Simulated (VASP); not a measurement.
# BaTiO3 (Amm2) in VASP: further runs, part 2 of 2

VASP 6.6.1. Earlier steps stand in the parts before.

## 3. Single point, PBEsol

File INCAR:

```
SYSTEM = BaTiO3
ALGO     = Normal         ! electronic algorithm
EDIFF    = 1E-6           ! SCF threshold, eV
ENCUT    = 600            ! plane-wave cutoff, eV
GGA      = PS             ! functional
GGA_COMPAT= .FALSE.      
ISIF     = 2              ! what is computed and relaxed
ISMEAR   = 0              ! smearing method
LASPH    = .TRUE.         ! aspherical terms in the spheres
LCHARG   = .FALSE.        ! write CHGCAR
LREAL    = .FALSE.        ! projectors in reciprocal space
LWAVE    = .FALSE.        ! write WAVECAR
NBANDS   = 28             ! bands
NELM     = 120            ! most SCF steps
PREC     = Accurate       ! precision mode
SIGMA    = 0.1            ! smearing width, eV
```

File KPOINTS:

```
k-points
0
G
  6 6 6
  0 0 0
```

File POSCAR:

```
BaTiO3
1.0
    3.9855000000      0.0000000000      0.0000000000
    0.0000000000      2.8369000000      2.8451500000
    0.0000000000     -2.8369000000      2.8451500000
Ba Ti O
1 1 3
Direct
    0.0000000000      0.0000000000      0.0000000000
    0.5000000000      0.5124000000      0.5124000000
    0.5000000000      0.9918400000      0.5052400000
    0.5000000000      0.5052400000      0.9918400000
    0.0000000000      0.4874000000      0.4874000000
```

Potentials or basis: VASP PAW PBE potentials, release 64 (Ba_sv, Ti_sv, O).

Launch:

```console
cat potpaw_PBE.64/Ba_sv/POTCAR potpaw_PBE.64/Ti_sv/POTCAR potpaw_PBE.64/O/POTCAR > POTCAR
mpirun -np 1 vasp_std > vasp.out
```

OUTCAR:

```text
SYSTEM = BaTiO3
   EDIFF = 1E-6
   ENCUT = 600
   GGA = PS
   ISIF = 2
   ISMEAR = 0
   LASPH = .TRUE.
   LREAL = .FALSE.
   NELM = 120
   PREC = Accurate

 ion  position               nearest neighbor table
   1  0.000  0.000  0.000-   5 2.77   4 2.81   3 2.81   3 2.81   4 2.81   5 2.84   5 2.84   4 2.84
                             3 2.84   3 2.84   4 2.84   5 2.92   2 3.42   2 3.42   2 3.47   2 3.47
   2  0.500  0.512  0.512-   3 1.93   4 1.93   5 2.00   5 2.00   3 2.09   4 2.09   1 3.42   1 3.42
                             1 3.47   1 3.47   1 3.47   1 3.47   1 3.53   1 3.53
   3  0.500  0.992  0.505-   2 1.93   2 2.09   1 2.81   1 2.81   1 2.84   1 2.84
   4  0.500  0.505  0.992-   2 1.93   2 2.09   1 2.81   1 2.81   1 2.84   1 2.84
   5  0.000  0.487  0.487-   2 2.00   2 2.00   1 2.77   1 2.84   1 2.84   1 2.92

  LATTYP: Found a base centered orthorhombic cell.
 ALAT       =     5.6738000000
 B/A-ratio  =     1.0029081039
 C/A-ratio  =     0.7024392823

  Lattice vectors:

 A1 = (   0.0000000000,   2.8369000000,  -2.8451500000)
 A2 = (   0.0000000000,   2.8369000000,   2.8451500000)
 A3 = (   3.9855000000,   0.0000000000,   0.0000000000)

Analysis of symmetry for initial positions (statically):
=====================================================================
 Subroutine PRICEL returns:
 Original cell was already a primitive cell.

 Routine SETGRP: Setting up the symmetry group for a
 base centered orthorhombic supercell.

 Subroutine GETGRP returns: Found  4 space group operations
 (whereof  4 operations were pure point group operations)
 out of a pool of  8 trial point group operations.

The static configuration has the point symmetry C_2v.

Analysis of symmetry for dynamics (positions and initial velocities):
=====================================================================
 Subroutine PRICEL returns:
 Original cell was already a primitive cell.

[... 133 lines left out ...]
     AMIX_MAG =   1.60;   BMIX_MAG =  1.00
  volume/ion in A,a.u.               =      12.87        86.83
  Fermi-wavevector in a.u.,A,eV,Ry     =   1.397250  2.640420 26.562762  1.952308
  Thomas-Fermi vector in A             =   2.520525
   LORBIT       =      0    0 simple, 1 ext, 2 COOP (PROOUT), +10 PAW based schemes
   GGA     = PS    functional components
   LHFCALC =     F    Hartree Fock is set to
   AEXX    =    0.0000 exact exchange contribution
   IVDW    =     0    specifies the selected vdW correction
   LEPSILON=     F    determine dielectric tensor
   LRPA    =     F    only Hartree local field effects (RPA)
 non-spin polarized calculation
 Gauss-broadening in eV      SIGMA  =   0.10
  energy-cutoff  :      600.00
  volume of cell :       64.34
 maximum number of plane-waves:      2176
 NGX is ok and might be reduce to    32

 number of electron      39.9999992 magnetization

 Free energy of the ion-electron system (eV)
  ---------------------------------------------------
  ext. energy  EPLUGINS =         0.00000000
  ---------------------------------------------------
  free energy    TOTEN  =       -41.98250017 eV

  energy without entropy =      -41.98250017  energy(sigma->0) =      -41.98250017

 E-fermi :   4.2326     XC(G=0): -11.4948

 val. band max:        3.6620824328   @ k =   0.5000   0.5000   0.5000
 cond. band min:       5.4655806463   @ k =   0.0000   0.0000   0.0000
 fundamental gap:      1.8034982135
 Fermi energy:         4.2325635182

 k-point     1 :       0.0000    0.0000    0.0000
  band No.  band energies     occupation
      1     -52.6431      2.00000
      2     -28.9830      2.00000
      3     -28.9813      2.00000
      4     -28.9660      2.00000
      5     -21.1120      2.00000
      6     -13.1435      2.00000
[... 733 lines left out ...]
     27      11.7725      0.00000
     28      12.1754      0.00000

 [... further k-points ...]

------------------------ aborting loop because EDIFF is reached ----------------------------------------

  FORCE on cell =-STRESS in cart. coord.  units (eV):
  Direction    XX          YY          ZZ          XY          YZ          ZX
  --------------------------------------------------------------------------------------
  -------------------------------------------------------------------------------------
  Total       -0.8675552     -0.8082280     -1.0611948      0.0000000      0.0000000      0.0000000
  in kB      -21.6045742    -20.1271582    -26.4267453      0.0000000      0.0000000      0.0000000
  external PRESSURE =     -22.7194926 kB  Pullay stress =       0.0000000 kB

 VOLUME and BASIS-vectors are now :
 -----------------------------------------------------------------------------
  energy-cutoff  :      600.00
  volume of cell :       64.34
      direct lattice vectors                 reciprocal lattice vectors
     3.985500000  0.000000000  0.000000000     0.250909547  0.000000000  0.000000000
     0.000000000  2.836900000  2.845150000     0.000000000  0.176248722  0.175737659
     0.000000000 -2.836900000  2.845150000     0.000000000 -0.176248722  0.175737659

 POSITION                                       TOTAL-FORCE (eV/Angst)
 -----------------------------------------------------------------------------------
      0.00000      0.00000      0.00000         0.000000      0.000000      0.154381
      1.99275      0.00000      2.91571         0.000000      0.000000      0.186615
      1.99275      1.38044      4.25942         0.000000     -0.011034     -0.280338
      1.99275     -1.38044      4.25942         0.000000      0.011034     -0.280338
      0.00000      0.00000      2.77345         0.000000      0.000000      0.219680
 -----------------------------------------------------------------------------------
    total drift:                                0.000000      0.000001     -0.000525

  FREE ENERGIE OF THE ION-ELECTRON SYSTEM (eV)
  ---------------------------------------------------
  free  energy   TOTEN  =       -41.9825001715 eV

  energy  without entropy=      -41.9825001715  energy(sigma->0) =      -41.98250017
```

OSZICAR:

```text
N       E                     dE             d eps       ncg     rms          rms(c)
DAV:   1     0.469401355619E+03    0.46940E+03   -0.22568E+04  2912   0.172E+03
DAV:   2     0.878546191485E+00   -0.46852E+03   -0.44558E+03  3232   0.457E+02
DAV:   3    -0.497149239111E+02   -0.50593E+02   -0.50066E+02  4024   0.144E+02
DAV:   4    -0.521633722526E+02   -0.24484E+01   -0.24432E+01  4408   0.276E+01
DAV:   5    -0.522357315808E+02   -0.72359E-01   -0.72343E-01  3956   0.373E+00    0.227E+01
DAV:   6    -0.422518147182E+02    0.99839E+01   -0.51963E+01  4128   0.654E+01    0.980E+00
DAV:   7    -0.421588551349E+02    0.92960E-01   -0.94614E+00  3904   0.222E+01    0.677E+00
DAV:   8    -0.419764771940E+02    0.18238E+00   -0.81174E-01  3548   0.824E+00    0.292E+00
DAV:   9    -0.420059656830E+02   -0.29488E-01   -0.24198E-01  4008   0.351E+00    0.139E+00
DAV:  10    -0.419836537687E+02    0.22312E-01   -0.13593E-01  3280   0.392E+00    0.325E-01
DAV:  11    -0.419825566051E+02    0.10972E-02   -0.78251E-03  3652   0.769E-01    0.783E-02
DAV:  12    -0.419825554310E+02    0.11741E-05   -0.53327E-04  4072   0.184E-01    0.613E-02
DAV:  13    -0.419824988079E+02    0.56623E-04   -0.30940E-04  3500   0.186E-01    0.679E-03
DAV:  14    -0.419824999784E+02   -0.11704E-05   -0.18277E-05  3608   0.311E-02    0.500E-03
DAV:  15    -0.419825001715E+02   -0.19312E-06   -0.28944E-06  2876   0.143E-02
   1 F= -.41982500E+02 E0= -.41982500E+02  d E =-.284320E-17
```

Run time: 82 s. Hardware: 1 thread of Oxide Virtual Turin-like, shared host; peak memory 0.22 GiB.

What came out:

```
Free energy            : -41.9825 eV
Pressure               : -2.3 GPa
Largest force          : 0.281 eV/Å
Band gap on the k mesh : 1.80 eV (least direct gap 2.01 eV)
```

Forces in eV/Å, atoms in the order of the input:
```
Ba   0.000  0.000  0.154
Ti   0.000  0.000  0.187
O    0.000 -0.011 -0.280
O    0.000  0.011 -0.280
O    0.000  0.000  0.220
```

Levels at points of the mesh, in eV from the valence-band top:
```
           k point  band 17  band 18  band 19  band 20  band 21  band 22  band 23  band 24
(0.00, 0.00, 0.00)    -1.11    -0.36    -0.25    -0.21     1.80     1.87     2.03     4.04
(0.50, 0.00, 0.00)    -1.84    -1.76    -0.84    -0.79     2.01     3.51     3.59     4.02
(0.00, 0.50, 0.00)    -1.87    -1.71    -0.83    -0.75     2.06     3.53     3.56     4.07
(0.50, 0.50, 0.00)    -1.74    -0.90    -0.89    -0.09     3.55     3.57     3.95     4.78
(0.00, 0.50, 0.50)    -1.68    -0.92    -0.88    -0.14     3.54     3.60     3.94     4.90
(0.50, 0.50, 0.50)    -2.41    -0.05    -0.01     0.00     4.16     4.21     4.22     6.53
```

Caveat: the PAW data sets were made with another functional, which shifts forces and pressure a little; spin-orbit coupling is left out, which moves the levels of the heavy elements. A hybrid or GW would open this gap; PBEsol tends to underestimate it.

## 4. Single point, PBEsol

File INCAR:

```
SYSTEM = BaTiO3
PREC = Accurate
ENCUT = 600
EDIFF = 1E-6
ISMEAR = 0
SIGMA = 0.1
LREAL = .False.
LASPH = .True.
NELM = 120
ALGO = Normal
ISIF = 2
LWAVE = .False.
LCHARG = .False.
GGA = PS
NBANDS = 28
GGA_COMPAT = .False.
```

File KPOINTS:

```
regular mesh
0
Gamma
  8 8 8
  0 0 0
```

POSCAR is that of step 3.

Launch:

```console
cat potpaw_PBE.64/Ba_sv/POTCAR potpaw_PBE.64/Ti_sv/POTCAR potpaw_PBE.64/O/POTCAR > POTCAR
mpirun -np 1 vasp_std > vasp.out
```

It took 2.7 min on 1 thread of Oxide Virtual Turin-like, shared host; peak memory 0.31 GiB.

It converged, with:

- Free energy: -41.9827 eV
- Pressure: -2.3 GPa
- Largest force: 0.279 eV/Å
- Band gap on the k mesh: 1.80 eV (least direct gap 2.01 eV)

Forces in eV/Å, atoms in the order of the input:
```
Ba   0.000  0.000  0.154
Ti   0.000  0.000  0.183
O    0.000 -0.011 -0.279
O    0.000  0.011 -0.279
O    0.000  0.000  0.221
```

Stress tensor (GPa, compression positive):
```
-2.15  0.00  0.00
 0.00 -2.01  0.00
 0.00  0.00 -2.64
```

Levels at points of the mesh, in eV from the valence-band top:
```
           k point  band 16  band 17  band 18  band 19  band 20  band 21  band 22  band 23  band 24  band 25
(0.00, 0.00, 0.00)    -1.16    -1.11    -0.36    -0.25    -0.21     1.80     1.87     2.03     4.04     4.09
(0.50, 0.00, 0.00)    -2.03    -1.84    -1.76    -0.84    -0.79     2.01     3.51     3.59     4.02     5.88
(0.00, 0.50, 0.00)    -1.97    -1.87    -1.71    -0.83    -0.75     2.06     3.53     3.56     4.07     6.00
(0.50, 0.50, 0.00)    -2.72    -1.74    -0.90    -0.89    -0.09     3.55     3.57     3.95     4.78     7.67
(0.00, 0.50, 0.50)    -2.72    -1.68    -0.92    -0.88    -0.14     3.54     3.60     3.94     4.90     7.71
(0.50, 0.50, 0.50)    -2.42    -2.41    -0.05    -0.01     0.00     4.16     4.21     4.22     6.53     6.58
```

Caveat: the PAW data sets were made with another functional, which shifts forces and pressure a little; spin-orbit coupling is left out, which moves the levels of the heavy elements. As with any semilocal functional, this PBEsol gap is likely too small.

## 5. The runs side by side

```tsv
level	U	k mesh	cutoff (eV)	smearing	gap on the mesh (eV)	pressure (GPa)	largest force (eV/Å)
r2SCAN+U	Ti d U = 5.0 eV	7 × 7 × 7	520	fermi-dirac 0.05 eV	2.98	5.2	0.68
PBEsol	-	6 × 6 × 6	600	gaussian 0.1 eV	1.80	-2.3	0.28
PBEsol	-	8 × 8 × 8	600	gaussian 0.1 eV	1.80	-2.3	0.28
```

Alike in all rows: task single point; potentials or basis VASP PAW PBE potentials, release 64 (Ba_sv, Ti_sv, O); no spin polarisation; cell as given.

On the cell as given the gap runs from 1.80 eV (PBEsol) to 2.98 eV (r2SCAN+U); the meshes differ, which moves gaps too. The pressure there spans -2.3 GPa (PBEsol) to 5.2 GPa (r2SCAN+U); a positive pressure means that this level wants a larger cell, a negative one a smaller.

Caveats: the PAW data sets were made with another functional, which shifts forces and pressure a little; spin-orbit coupling is left out, which moves the levels of the heavy elements; the cell stands under pressure (at least some runs).

Total energies depend on the potentials used, so only differences within one code and one set of settings carry meaning.
